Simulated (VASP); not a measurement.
Crystal: ReW.

```xyz
4
Lattice="4.4849 0.0000 0.0000 0.0000 2.9679 0.0000 0.0000 0.0000 4.5791" Properties=species:S:1:pos:R:3 pbc="T T T"
Re    3.3637    0.0000    3.1459
Re    1.1212    0.0000    1.4333
W     3.3637    1.4840    0.8609
W     1.1212    1.4840    3.7182
```

| Property | Result |
| --- | --- |
| Program | VASP 6.6.1 |
| Task | relaxation of cell and atoms |
| Functional | PBE |
| Potentials or basis | VASP PAW PBE potentials, release 64 (Re, W_sv) |
| Cutoff | 600 eV |
| k mesh | 4 × 6 × 4 |
| Occupations | gaussian, width 0.1 eV |
| Spin | no spin polarisation |

At the start: pressure 10.6 GPa; volume 15.24 Å³/atom.

Problem. Where does the relaxation end?

Solution. Over 21 steps the energy falls by 170.2 meV/atom and the volume is 15.58 Å³/atom (+2.2 %); space group Pmma (No. 51, to 0.1 Å) before, Pm-3m (No. 221, to 0.1 Å).

The path:
| step | energy change (eV) | largest force (eV/Å) | pressure (GPa) | volume (Å³) |
| --- | --- | --- | --- | --- |
| 1 | 0.0000 | 0.5763 | 10.59 | 60.95 |
| 2 | 0.6082 | 0.5282 | -28.65 | 70.27 |
| 3 | -0.0778 | 0.5342 | -1.82 | 63.17 |
| 4 | -0.0780 | 0.5360 | -1.28 | 63.06 |
| 5 | -0.1496 | 0.7028 | -1.13 | 63.01 |
| 6 | -0.3448 | 0.6511 | -0.24 | 62.79 |
| 7 | -0.0374 | 0.1317 | 5.64 | 62.12 |
| 8 | -0.3517 | 0.5629 | 0.48 | 62.67 |
| 9 | -0.3710 | 0.5282 | 0.34 | 62.68 |
| 10 | -0.4206 | 0.4560 | -0.05 | 62.69 |
| 11 | -0.4922 | 0.3206 | -0.62 | 62.70 |
| 12 | -0.4986 | 0.1874 | -0.63 | 62.70 |
| 13 | -0.5205 | 0.1256 | -0.83 | 62.71 |
| 14 | -0.5949 | 0.0964 | -0.75 | 62.58 |
| 15 | -0.6785 | 0.0340 | 0.32 | 62.23 |
| 16 | -0.6791 | 0.0419 | 0.52 | 62.19 |
| 17 | -0.6791 | 0.0395 | 0.46 | 62.20 |
| 18 | -0.6800 | 0.0328 | -0.14 | 62.31 |
| 19 | -0.6802 | 0.0253 | -0.76 | 62.42 |
| 20 | -0.6808 | 0.0180 | -0.46 | 62.36 |
| 21 | -0.6809 | 0.0163 | -0.19 | 62.31 |

Final structure:
```yaml
crystal:
  lattice:
    - [4.45196, 0.00000, 0.00000]
    - [0.00000, 3.14434, 0.00000]
    - [0.00000, 0.00000, 4.45112]
  atoms:
    - { symbol: Re, position: [0.75000, 0.00000, 0.75062] }
    - { symbol: Re, position: [0.25000, 0.00000, 0.24938] }
    - { symbol: W, position: [0.75000, 0.50000, 0.25054] }
    - { symbol: W, position: [0.25000, 0.50000, 0.74946] }
```

Caveat: the highest band is partly filled, so the run has too few bands.

Run time: the PBE cell relaxation behind this (4 atoms in its input) took 33 min on one MPI rank of Intel Xeon 8259CL. Launch command: `mpirun -np 1 vasp_std > vasp.out`. The host was shared with other jobs, which can slow a run.
